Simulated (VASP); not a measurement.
# In2BrN (R-3m) in VASP: single point with r2SCAN

Aim: the single point of In2BrN with r2SCAN.

Everything below comes from runs of VASP 6.6.1. Logs are shortened: lines on timing, memory, paths and dates and some standing lists are left out, and cuts for length are marked.

### 1 The cell of the first run

Symmetry: R-3m, No. 166, trigonal system. The conventional cell has a = 3.801 Å, b = 3.801 Å, c = 21.109 Å, α = 90.00°, β = 90.00°, γ = 120.00°. In (site symmetry 3m) has 3 N at 2.54 Å and 3 Br at 3.13 Å and 3 In at 3.38 Å within 3.4 Å. Within 3.4 Å of N (site symmetry -3m) lie 6 In at 2.54 Å. Within 4.2 Å of Br (site symmetry -3m) lie 6 In at 3.13 Å and 6 Br at 3.80 Å and 6 N at 4.15 Å.

### 2 Single point, r2SCAN

File POSCAR:

```
In2BrN
1.0
    3.8012040000      0.0000000000      0.0000000000
   -1.9006020000      3.2919410000      0.0000000000
    0.0000000000     -2.1946240000      7.0364700000
In N Br
2 1 1
Direct
    0.2277000000      0.4554000000      0.6831000000
    0.7723000000      0.5446000000      0.3169000000
    0.5000000000      0.0000000000      0.5000000000
    0.0000000000      0.0000000000      0.0000000000
```

File INCAR.step1:

```
SYSTEM = In2BrN
PREC     = Accurate       ! precision mode
ENCUT    = 660            ! plane-wave cutoff, eV
ISMEAR   = 0              ! smearing method
SIGMA    = 0.0281         ! smearing width, eV
LREAL    = .False.        ! projectors in reciprocal space
LASPH    = .True.         ! aspherical terms in the spheres
NELM     = 120            ! most SCF steps
NBANDS   = 27             ! bands
GGA      = PE             ! functional
ALGO     = Normal         ! electronic algorithm
EDIFF    = 1E-5           ! SCF threshold, eV
LWAVE    = .True.         ! write WAVECAR
LCHARG   = .False.        ! write CHGCAR
GGA_COMPAT= .False.
```

File INCAR.step2:

```
SYSTEM = In2BrN
PREC     = Accurate       ! precision mode
ENCUT    = 660            ! plane-wave cutoff, eV
EDIFF    = 1E-6           ! SCF threshold, eV
ISMEAR   = 0              ! smearing method
SIGMA    = 0.0281         ! smearing width, eV
LREAL    = .False.        ! projectors in reciprocal space
LASPH    = .True.         ! aspherical terms in the spheres
NELM     = 120            ! most SCF steps
ALGO     = Normal         ! electronic algorithm
ISIF     = 2              ! what is computed and relaxed
LWAVE    = .False.        ! write WAVECAR
LCHARG   = .False.        ! write CHGCAR
METAGGA  = R2SCAN         ! meta-GGA
LMIXTAU  = .True.       
NBANDS   = 27             ! bands
ISTART   = 1            
GGA_COMPAT= .False.
```

File KPOINTS:

```
Automatic mesh
0
Gamma
  6 6 6
  0 0 0
```

Potentials or basis: VASP PAW PBE potentials, release 64 (In_d, N, Br).

Run with:

```console
$ cat potpaw_PBE.64/In_d/POTCAR potpaw_PBE.64/N/POTCAR potpaw_PBE.64/Br/POTCAR > POTCAR
$ cp INCAR.step1 INCAR
$ mpirun -np 1 vasp_std > vasp.out
$ cp INCAR.step2 INCAR
$ mpirun -np 1 vasp_std > vasp.out
```

OUTCAR:

```text
SYSTEM = In2BrN
   PREC = Accurate
   ENCUT = 660
   EDIFF = 1E-6
   ISMEAR = 0
   LREAL = .False.
   LASPH = .True.
   NELM = 120
   ISIF = 2
   METAGGA = R2SCAN
   ISTART = 1

 ion  position               nearest neighbor table
   1  0.228  0.455  0.683-   3 2.54   3 2.54   3 2.54   4 3.13   4 3.13   4 3.13   2 3.38   2 3.38
                             2 3.38
   2  0.772  0.545  0.317-   3 2.54   3 2.54   3 2.54   4 3.13   4 3.13   4 3.13   1 3.38   1 3.38
                             1 3.38
   3  0.500  0.000  0.500-   2 2.54   1 2.54   1 2.54   2 2.54   1 2.54   2 2.54
   4  0.000  0.000  0.000-   1 3.13   2 3.13   2 3.13   2 3.13   1 3.13   1 3.13

  LATTYP: Found a trigonal (rhomboedric) cell.
 ALAT       =     7.3707723179
 COS(alpha) =     0.8670199029

  Lattice vectors:

 A1 = (   0.0000000000,  -2.1946240000,   7.0364700000)
 A2 = (   1.9006020000,   1.0973170000,   7.0364700000)
 A3 = (  -1.9006020000,   1.0973170000,   7.0364700000)

Analysis of symmetry for initial positions (statically):
=====================================================================
 Subroutine PRICEL returns:
 Original cell was already a primitive cell.

 Routine SETGRP: Setting up the symmetry group for a
 trigonal (rhombohedral) supercell.

 Subroutine GETGRP returns: Found 12 space group operations
 (whereof 12 operations were pure point group operations)
 out of a pool of 12 trial point group operations.

The static configuration has the point symmetry D_3d.

Analysis of symmetry for dynamics (positions and initial velocities):
=====================================================================
 Subroutine PRICEL returns:
 Original cell was already a primitive cell.

 Routine SETGRP: Setting up the symmetry group for a
 trigonal (rhombohedral) supercell.

 Subroutine GETGRP returns: Found 12 space group operations
 (whereof 12 operations were pure point group operations)
 out of a pool of 12 trial point group operations.

The dynamic configuration has the point symmetry D_3d.

 Subroutine INISYM returns: Found 12 space group operations
 (whereof 12 operations are pure point group operations),
 and found     1 'primitive' translations

----------------------------------------------------------------------------------------

                                     Primitive cell

[... 92 lines left out ...]
   ENCUT  =  660.0 eV  48.51 Ry    6.96 a.u.   7.96  7.96 15.44*2*pi/ulx,y,z
   NELM   =    120;   NELMIN=  2; NELMDL=  0     # of ELM steps
   EDIFF  = 0.1E-05   stopping-criterion for ELM
   LREAL  =      F    real-space projection
   EDIFFG = 0.1E-04   stopping-criterion for IOM
   NSW    =      0    number of steps for IOM
   IBRION =     -1    ionic relax: 0-MD 1-quasi-New 2-CG
   NFREE  =      0    steps in history (QN), initial steepest desc. (CG)
   ISIF   =      2    stress and relaxation
   ISYM   =      2    0-nonsym 1-usesym 2-fastsym
   POTIM  = 0.5000    time-step for ionic-motion
   TEBEG  =    0.0;   TEEND  =   0.0 temperature during run
   PSTRESS=    0.0 pullay stress
   NELECT =      38.0000    total number of electrons
   NUPDOWN=      -1.0000    fix difference up-down
   EMIN   =  10.00;   EMAX   =-10.00  energy-range for DOS
   EFERMI =   0.00;   METHOD = LEGACY
   ISMEAR =     0;   SIGMA  =   0.03  broadening in eV -4-tet -1-fermi 0-gaus
   EFERMI_NEDOS =   21; number of points for ismear=-14 and -15
   IALGO  =     38    algorithm
   IMIX   =      4    mixing-type and parameters
     AMIX     =   0.40;   BMIX     =  1.00
     AMIX_MAG =   1.60;   BMIX_MAG =  1.00
  volume/ion in A,a.u.               =      22.01       148.55
  Fermi-wavevector in a.u.,A,eV,Ry     =   1.237162  2.337898 20.824677  1.530571
  Thomas-Fermi vector in A             =   2.371741
   LORBIT       =      0    0 simple, 1 ext, 2 COOP (PROOUT), +10 PAW based schemes
   METAGGA = R2SCAN    functional components
   LHFCALC =     F    Hartree Fock is set to
   AEXX    =    0.0000 exact exchange contribution
   IVDW    =     0    specifies the selected vdW correction
   LEPSILON=     F    determine dielectric tensor
   LRPA    =     F    only Hartree local field effects (RPA)
 non-spin polarized calculation
 Gauss-broadening in eV      SIGMA  =   0.03
  energy-cutoff  :      660.00
  volume of cell :       88.05
 maximum number of plane-waves:      3414
   NGX = 15   NGY = 15   NGZ = 31

 number of electron      37.9999998 magnetization

 Free energy of the ion-electron system (eV)
  ---------------------------------------------------
  ext. energy  EPLUGINS =         0.00000000
  ---------------------------------------------------
  free energy    TOTEN  =       -67.19644400 eV

  energy without entropy =      -67.19551273  energy(sigma->0) =      -67.19597836

 E-fermi :   5.7477     XC(G=0): -10.4527

 val. band max:        5.7377281866   @ k =   0.1667   0.1667   0.3333
 cond. band min:       5.7551498687   @ k =   0.3333   0.3333   0.1667
 fundamental gap:      0.0174216821
 Fermi energy:         5.7476501237

 k-point     1 :       0.0000    0.0000    0.0000
  band No.  band energies     occupation
      1     -11.0857      2.00000
      2      -9.4765      2.00000
      3      -9.4530      2.00000
      4      -9.4334      2.00000
      5      -9.4334      2.00000
      6      -9.4226      2.00000
[... 709 lines left out ...]
     26      12.6971      0.00000
     27      13.2599      0.00000

 [... further k-points ...]

------------------------ aborting loop because EDIFF is reached ----------------------------------------

  FORCE on cell =-STRESS in cart. coord.  units (eV):
  Direction    XX          YY          ZZ          XY          YZ          ZX
  --------------------------------------------------------------------------------------
  -------------------------------------------------------------------------------------
  Total       -2.5245850     -2.5245878     -1.4049598     -0.0000000     -0.0000007      0.0000000
  in kB      -45.9380470    -45.9380964    -25.5650367     -0.0000000     -0.0000121      0.0000000
  external PRESSURE =     -39.1470600 kB  Pullay stress =       0.0000000 kB

 VOLUME and BASIS-vectors are now :
 -----------------------------------------------------------------------------
  energy-cutoff  :      660.00
  volume of cell :       88.05
      direct lattice vectors                 reciprocal lattice vectors
     3.801204000  0.000000000  0.000000000     0.263074542  0.151886076  0.047372166
    -1.900602000  3.291941000  0.000000000     0.000000000  0.303772151  0.094744333
     0.000000000 -2.194624000  7.036470000     0.000000000  0.000000000  0.142116715

 POSITION                                       TOTAL-FORCE (eV/Angst)
 -----------------------------------------------------------------------------------
      0.00000      0.00000      4.80661         0.000000     -0.000000     -0.931234
      1.90060      1.09731      2.22986        -0.000000      0.000000      0.931234
      1.90060     -1.09731      3.51823         0.000000     -0.000000      0.000000
      0.00000      0.00000      0.00000        -0.000000      0.000000      0.000000
 -----------------------------------------------------------------------------------
    total drift:                                0.000000     -0.000000     -0.000000

  FREE ENERGIE OF THE ION-ELECTRON SYSTEM (eV)
  ---------------------------------------------------
  free  energy   TOTEN  =       -67.1964439966 eV

  energy  without entropy=      -67.1955127260  energy(sigma->0) =      -67.19597836
```

OUTCAR.step1:

```text
SYSTEM = In2BrN
   PREC = Accurate
   ENCUT = 660
   ISMEAR = 0
   LREAL = .False.
   LASPH = .True.
[... 951 lines left out ...]
      1.90060      1.09731      2.22986        -0.000000      0.000000      0.791601
      1.90060     -1.09731      3.51823        -0.000000      0.000000      0.000000
      0.00000      0.00000      0.00000         0.000000     -0.000000      0.000000
 -----------------------------------------------------------------------------------
    total drift:                                0.000000     -0.000000     -0.000000

  FREE ENERGIE OF THE ION-ELECTRON SYSTEM (eV)
  ---------------------------------------------------
  free  energy   TOTEN  =       -14.4393330441 eV

  energy  without entropy=      -14.4379263762  energy(sigma->0) =      -14.43862971
```

Run time: 6.2 min. Hardware: 1 thread of Intel Xeon 8481C, shared host; peak memory 0.34 GiB.

Results:

- Free energy: -67.1964 eV
- Pressure: -3.9 GPa
- Largest force: 0.931 eV/Å
- Band gap on the k mesh: 0.02 eV (least direct gap 0.06 eV)

Forces in eV/Å, atoms in the order of the input:
```
In   0.000  0.000 -0.931
In   0.000  0.000  0.931
N    0.000  0.000  0.000
Br   0.000  0.000  0.000
```

Caveat: the cell stands under tension; the PAW data sets were made with another functional, which shifts forces and pressure a little; spin-orbit coupling is left out, which moves the levels of the heavy elements. A k mesh can miss the band edges.
